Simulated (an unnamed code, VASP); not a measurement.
## Hf5S3 in VASP and in the unnamed code

Contents of INCAR:

```
SYSTEM = Hf5S3
  PREC = Accurate
  ENCUT = 600
  EDIFF = 1E-7
  ISMEAR = 0
  SIGMA = 0.2
  LREAL = .FALSE.
  LASPH = .TRUE.
  NELM = 100
  ALGO = Normal
  ISIF = 3
  LWAVE = .FALSE.
  LCHARG = .FALSE.
  GGA = PE
  IBRION = 2
  NSW = 36
  EDIFFG = -0.08
```

Contents of KPOINTS:

```
Automatic mesh
0
G
  5 5 1
  0 0 0
```

File POSCAR:

```
Hf5S3
1.0
    3.4200000000      0.0000000000      0.0000000000
   -1.7100000000      2.9618068800      0.0000000000
    0.0000000000      0.0000000000     15.8000000000
Hf S
5 3
Direct
    0.0000000000      0.0000000000      0.2150000000
    0.0000000000      0.0000000000      0.7850000000
    0.0000000000      0.0000000000      0.0000000000
    0.3333333300      0.6666666700      0.3920000000
    0.3333333300      0.6666666700      0.6080000000
    0.3333333300      0.6666666700      0.1080000000
    0.3333333300      0.6666666700      0.8920000000
    0.6666666700      0.3333333300      0.5000000000
```

Input for the unnamed code:

```yaml
crystal:
  lattice:
    - [3.42, 0.0, 0.0]
    - [-1.71, 2.96180688, 0.0]
    - [0.0, 0.0, 15.8]
  atoms:
    - { symbol: Hf, position: [0.0, 0.0, 0.215] }
    - { symbol: Hf, position: [0.0, 0.0, 0.785] }
    - { symbol: Hf, position: [0.0, 0.0, 0.0] }
    - { symbol: Hf, position: [0.33333333, 0.66666667, 0.392] }
    - { symbol: Hf, position: [0.33333333, 0.66666667, 0.608] }
    - { symbol: S, position: [0.33333333, 0.66666667, 0.108] }
    - { symbol: S, position: [0.33333333, 0.66666667, 0.892] }
    - { symbol: S, position: [0.66666667, 0.33333333, 0.5] }
basis:
  ecutwfc: 420
kpoints:
  mp_grid: { grid: [5, 5, 1] }
hamiltonian:
  xc: pbe
scf:
  occupations: { method: gaussian, width: 0.2 }
  lower_state_search: "off"
output:
  forces: true
  stress: true
  eigenvalues: true
relax:
  adjacent_minimum: "off"
  f_tol: 0.08
  max_steps: 16
  cell: { stress_tol: 0.8 }
```

Alike in both runs: task relaxation of cell and atoms; functional PBE; k mesh 5 × 5 × 1; occupations gaussian, width 0.2 eV; no spin polarisation.

```csv
,VASP,unnamed code
version,VASP 6.6.1,unnamed code
potentials or method,"VASP PAW PBE potentials, release 64 (Hf_pv, S)","scalar-relativistic, plane waves, PAW"
plane-wave cutoff (eV),600,420
valence electrons in the cell,68,148
```

The unnamed code gave:

- gap on the k mesh at the Fermi level, each at its own relaxed structure (eV): none
- relaxed volume (Å³/atom): 18.92
- relaxed length of the cell vector where the two differ most in proportion (Å): 3.360

Question: Which values does VASP return?

Answer: gap on the k mesh at the Fermi level, each at its own relaxed structure (eV): none; relaxed volume (Å³/atom): 18.81; relaxed length of the cell vector where the two differ most in proportion (Å): 3.351.

A gap of «none» marks a metal or a gap that the smearing closes. VASP's potentials hold 68 valence electrons a cell and the unnamed code's 148, so a difference there can come from the potentials and not from the codes.

The k mesh is coarse, so the values compare programs but aren't converged. Spin-orbit coupling is off throughout.

Time and hardware:

- unnamed code: 78 s of wall time on 1 thread of an Intel Xeon at 2.5 GHz (Skylake/Cascade Lake), started by `dft run input.yaml --threads 1 --pin off --max-ram 2560MiB --backend cpu --events-out ev --progress --plain --runs-dir out`.

Each run was timed once on a host shared with other jobs, which can slow it. The unnamed code's time covers its whole relaxation, of 5 steps. The unnamed code was a development build.
